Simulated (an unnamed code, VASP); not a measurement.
Au: VASP beside the unnamed code

```
CELL_PARAMETERS angstrom
0.00000 1.98413 2.07618
1.98413 0.00000 2.07618
1.98413 1.98413 0.00000
ATOMIC_POSITIONS crystal
Au 0.00000 0.00000 0.00000
```

Change from the starting cell: strain -0.030 along x and y, +0.015 along z, atoms carried along.

Alike in both runs: task single point; functional r2SCAN; k mesh 20 × 20 × 20; occupations gaussian, width 0.15 eV; no spin polarisation.

```csv
,VASP,unnamed code
version,VASP 6.6.1,unnamed code
potentials or method,"VASP PAW PBE potentials, release 64 (Au)","scalar-relativistic, plane waves, PAW"
plane-wave cutoff (eV),520,500
valence electrons in the cell,11,19
```

|  | VASP | unnamed code | unnamed code less VASP |
| --- | --- | --- | --- |
| gap on the k mesh at the Fermi level (eV) | none | none | - |
| pressure (GPa) | 14.0 | 13.5 | -0.47 |
| traceless stress, the component that is largest in VASP (GPa) | -1.35 | -1.32 | +0.034 |

VASP's potentials were made for PBE, not for r2SCAN. A gap of «none» marks a metal or a gap that the smearing closes. VASP's potentials hold 11 valence electrons a cell and the unnamed code's 19, so a difference there can come from the potentials and not from the codes.

Spin-orbit coupling is off throughout.

Cost of the runs:

- unnamed code: 31 s of wall time on 1 thread of an Intel Xeon at 2.5 GHz (Skylake/Cascade Lake), started by `dft run input.yaml --threads 1 --pin off --max-ram 2560MiB --backend cpu --events-out ev --progress --plain --runs-dir out`.

Each time is that of a single run on a shared host, so it is rough. A time includes anything else that the run computed. The unnamed code was a development build.
